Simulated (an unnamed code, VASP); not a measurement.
## Nb2PdSe4: VASP beside the unnamed code

```
CELL_PARAMETERS angstrom
4.03508 0.00000 0.00000
0.00000 4.03508 0.00000
0.00000 0.00000 9.88117
ATOMIC_POSITIONS crystal
Nb 0.50000 0.00000 0.76450
Nb 0.00000 0.50000 0.23550
Pd 0.50000 0.50000 0.50000
Se 0.50000 0.00000 0.32801
Se 0.00000 0.50000 0.67199
Se 0.50000 0.50000 0.00000
Se 0.00000 0.00000 0.00000
```

Change from the starting cell: species swapped into the Ce2CdSb4 type (P-4m2, No. 115).

Alike in both runs: task relaxation of cell and atoms; functional PBE; k mesh 3 × 3 × 2; occupations gaussian, width 0.15 eV; no spin polarisation.

```csv
,VASP,unnamed code
version,VASP 6.6.1,unnamed code
potentials or method,"VASP PAW PBE potentials, release 64 (Nb_sv, Pd, Se), cutoff 600 eV","scalar-relativistic, plane waves, PAW"
valence electrons in the cell,60,108
```

VASP gave:

| Item | Value |
| --- | --- |
| gap on the k mesh at the Fermi level, each at its own relaxed structure (eV) | none |
| relaxed volume (Å³/atom) | 19.22 |
| relaxed cell length with the largest relative difference (Å) | 8.068 |

Problem. What did the unnamed code give for the same quantities?

Solution. gap on the k mesh at the Fermi level, each at its own relaxed structure (eV): none; relaxed volume (Å³/atom): 19.24; relaxed cell length with the largest relative difference (Å): 8.108.

A gap of «none» marks a metal or a gap that the smearing closes. VASP's potentials hold 60 valence electrons a cell and the unnamed code's 108, so a difference there can come from the potentials and not from the codes.

The k mesh is coarse, so the values compare programs but aren't converged. Noted on VASP's run: the volume moved by over 15 %.

Time and hardware:

|  | VASP | unnamed code |
| --- | --- | --- |
| wall time | not given | 26 s |
| run on | 1 core | 1 thread |
| processor | Intel Xeon Platinum 8375C (Ice Lake) | Intel Xeon 6975P-C (Granite Rapids) |
| launch command | `mpirun -np 1 vasp_std > vasp.out` | `dft run input.yaml --threads 1 --pin off --max-ram 2560MiB --backend cpu --events-out ev --progress --plain --runs-dir out` |

Each run was timed once on a host shared with other jobs, which can slow it. The unnamed code's time covers its whole relaxation, of 8 steps. The unnamed code was a development build.
